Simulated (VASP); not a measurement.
VO2, 6 atoms in the cell. It takes space group P4_2/mnm (No. 136, tetragonal). Conventional cell: a = 4.516 Å, b = 4.516 Å, c = 2.789 Å, α = 90.00°, β = 90.00°, γ = 90.00°. Within 2.5 Å of V (site symmetry mmm) lie 6 O at 1.90 to 1.91 Å. Within 2.8 Å of O (site symmetry m2m) lie 3 V at 1.90 to 1.91 Å and 11 O at 2.57 to 2.79 Å. 

```yaml
Program: VASP 6.6.1
Task: single point
Functional: PBEsol
Dispersion: D3(BJ)
Potentials_or_basis: VASP PAW PBE potentials, release 64 (V_sv, O)
Cutoff: 600 eV
k_mesh: 6 × 6 × 9
Occupations: fermi-dirac, width 0.05 eV
Spin: collinear spin, ferromagnetic start
Starting_moments: "[2.0, 2.0, 0.0, 0.0, 0.0, 0.0] μB"
Dipole_correction: no
Further_INCAR_settings: ALGO = Normal; EDIFF = 1e-06; NBANDS = 38
```

Potentials or basis: VASP PAW PBE potentials, release 64 (V_sv, O).

Run with:

```console
$ cat potpaw_PBE.64/V_sv/POTCAR potpaw_PBE.64/O/POTCAR > POTCAR
$ mpirun -np 1 vasp_std > vasp.out
```

Hardware: 1 thread of Oxide Virtual Turin-like Processor, on a shared host.

Estimate the wall time of this run.

Run time: 4.5 min on 1 thread of Oxide Virtual Turin-like Processor, with other jobs on the host, peak memory 0.29 GiB. Counts: scf iterations 17, k points 50.
